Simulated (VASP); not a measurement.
Set up this calculation in VASP 6.6.1, as the native input.

| Property | Result |
| --- | --- |
| Task | single point |
| Functional | PBE |
| Potentials or basis | VASP PAW PBE potentials, release 64 (Hf_pv, H, F) |
| Cutoff | 520 eV |
| k mesh | 6 × 6 × 6 |
| Occupations | gaussian, width 0.1 eV |
| Spin | no spin polarisation |
| Dipole correction | no |
| Further INCAR settings | ALGO = Normal; EDIFF = 1e-06; NBANDS = 21 |

The structure of HfH2F2 lies in POSCAR:

```
HfH2F2
1.0
   -2.2087966905      2.2087966905      3.0182871327
    2.2087966905     -2.2087966905      3.0182871327
    2.2087966905      2.2087966905     -3.0182871327
Hf H F
1 2 2
Direct
    0.0000000000      0.0000000000      0.0000000000
    0.7500000000      0.2500000000      0.5000000000
    0.2500000000      0.7500000000      0.5000000000
    0.3180949153      0.3180949153      0.0000000000
    0.6819050847      0.6819050847      0.0000000000
```

The cell was generated, and may not be a known phase.

The input as run:

INCAR

```
SYSTEM = HfH2F2
ALGO     = Normal         ! electronic algorithm
EDIFF    = 1E-6           ! SCF threshold, eV
ENCUT    = 520            ! plane-wave cutoff, eV
GGA      = PE             ! functional
ISIF     = 2              ! what is computed and relaxed
ISMEAR   = 0              ! smearing method
LASPH    = .TRUE.         ! aspherical terms in the spheres
LCHARG   = .FALSE.        ! write CHGCAR
LREAL    = .FALSE.        ! projectors in reciprocal space
LWAVE    = .FALSE.        ! write WAVECAR
NBANDS   = 21             ! bands
NELM     = 80             ! most SCF steps
PREC     = Accurate       ! precision mode
SIGMA    = 0.1            ! smearing width, eV
```

KPOINTS

```
k-points
0
G
  6 6 6
  0 0 0
```

Potentials or basis: VASP PAW PBE potentials, release 64 (Hf_pv, H, F).

Run with:

```console
$ cat potpaw_PBE.64/Hf_pv/POTCAR potpaw_PBE.64/H/POTCAR potpaw_PBE.64/F/POTCAR > POTCAR
$ mpirun -np 1 vasp_std > vasp.out
```

Results of the run:

| Quantity | Value |
| --- | --- |
| Pressure | -0.9 GPa |
| Largest force | 0.196 eV/Å |
| Band gap on the k mesh | zero (bands 13 and 14 overlap by 0.75 eV) |

Caveat: spin-orbit coupling is left out, which moves the levels of the heavy elements.

Wall time 50 s on 1 thread of Intel Xeon 8259CL, with other jobs on the host, peak memory 0.2 GiB.
